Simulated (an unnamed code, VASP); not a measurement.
Two plane-wave programs on SiB4Mo

```
Si B Mo
1.0
     3.11512   -3.60558    0.00000
     3.11512    3.60558    0.00000
     0.00000    0.00000    3.33320
Si B Mo
1 4 1
Direct
  0.00000 0.00000 0.50000
  0.01451 0.29324 0.00000
  0.98549 0.70676 0.00000
  0.29324 0.01451 0.00000
  0.70676 0.98549 0.00000
  0.50000 0.50000 0.00000
```

Alike in both runs: task relaxation of cell and atoms; functional PBE; k mesh 4 × 4 × 6; occupations gaussian, width 0.1 eV; no spin polarisation.

```csv
,VASP,unnamed code
version,VASP 6.6.1,unnamed code
potentials or method,"VASP PAW PBE potentials, release 64 (Si, B, Mo_sv), cutoff 600 eV","scalar-relativistic, plane waves, PAW"
valence electrons in the cell,30,30
```

|  | VASP | unnamed code | unnamed code less VASP |
| --- | --- | --- | --- |
| gap on the k mesh at the Fermi level, each at its own relaxed structure (eV) | none | none | - |
| relaxed volume (Å³/atom) | 10.31 | 10.33 | +0.015 |
| relaxed cell length with the largest relative difference (Å) | 3.154 | 3.158 | +0.0040 |

A gap of «none» marks a metal or a gap that the smearing closes.

Noted on VASP's run: the volume moved by over 15 %.

How long it took:

- unnamed code: 27 s of wall time on 1 thread of an Arm Neoverse V1, started by `dft run input.yaml --threads 1 --pin off --max-ram 2560MiB --backend cpu --events-out ev --progress --plain --runs-dir out`.

Each run was timed once on a shared host, so it is rough. The unnamed code's time covers its whole relaxation, of 9 steps. The unnamed code was a development build. These times show the scale of the cost.
